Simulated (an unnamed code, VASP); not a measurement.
**Bi2Te2Se: VASP beside the unnamed code**

INCAR

```
SYSTEM = Bi2Te2Se
  ALGO = Normal
  EDIFF = 1E-6
  ENCUT = 520
  GGA = PS
  ISIF = 2
  ISMEAR = -1
  LASPH = .True.
  LCHARG = .False.
  LREAL = .False.
  LWAVE = .False.
  NBANDS = 32
  NELM = 80
  PREC = Accurate
  SIGMA = 0.05
```

The input KPOINTS:

```
k-points
0
Gamma
  7 7 7
  0 0 0
```

POSCAR

```
Bi2Te2Se
1.0
    2.1752802302      1.2558986265     10.6556764182
   -2.1752802302      1.2558986265     10.6556764182
    0.0000000000     -2.5117972530     10.6556764182
Bi Te Se
2 2 1
Direct
    0.3917212400      0.3917212400      0.3917212400
    0.6082787600      0.6082787600      0.6082787600
    0.7804048700      0.7804048700      0.7804048700
    0.2195951300      0.2195951300      0.2195951300
    0.0000000000      0.0000000000      0.0000000000
```

The input input.yaml:

```yaml
crystal:
  lattice:
    - [2.1752802302, 1.2558986265, 10.6556764182]
    - [-2.1752802302, 1.2558986265, 10.6556764182]
    - [0.0, -2.511797253, 10.6556764182]
  atoms:
    - { symbol: Bi, position: [0.39172124, 0.39172124, 0.39172124] }
    - { symbol: Bi, position: [0.60827876, 0.60827876, 0.60827876] }
    - { symbol: Te, position: [0.78040487, 0.78040487, 0.78040487] }
    - { symbol: Te, position: [0.21959513, 0.21959513, 0.21959513] }
    - { symbol: Se, position: [0.0, 0.0, 0.0] }
kpoints:
  mp_grid: { grid: [7, 7, 7] }
scf:
  occupations: { method: fermi_dirac, width: 0.05 }
hamiltonian:
  xc: pbesol
  pseudopotentials: { kind: all_electron, lapw: { basis_error: 0.001 } }
output:
  forces: true
  stress: true
  eigenvalues: true
```

Alike in both runs: task single point; functional PBEsol; k mesh 7 × 7 × 7; occupations fermi-dirac, width 0.05 eV; no spin polarisation.

|  | VASP | unnamed code |
| --- | --- | --- |
| version | VASP 6.6.1 | unnamed code |
| potentials or method | VASP PAW PBE potentials, release 64 (Bi_d, Te, Se), cutoff 520 eV | all-electron LAPW, scalar-relativistic |

```csv
,VASP,unnamed code,unnamed code less VASP
gap on the k mesh at the Fermi level (eV),0.41,0.42,+0.011
least direct gap on the mesh (eV),0.41,0.42,+0.011
pressure (GPa),-2.3,-2.3,-0.01
rms of the force components (eV/Å),0.061,0.067,+0.0060
```

VASP's potentials were made for PBE, not for PBEsol. Atom by atom the forces differ by 0.007 eV/Å (rms over components). The unnamed code ran all-electron here, and VASP with PAW potentials.

Neither program's run includes spin-orbit coupling.

Cost of the runs:

- unnamed code: 36 s of wall time on 4 threads of an AMD EPYC 7R43 (Zen 3), started by `dft run input.yaml --threads 4 --pin off --max-ram 12288MiB --backend cpu --events-out ev --progress --plain --runs-dir out`.

Each run was timed once on a host shared with other jobs, which can slow it. A run may also have computed things that aren't shown. The unnamed code was a development build. These times show the scale of the cost.
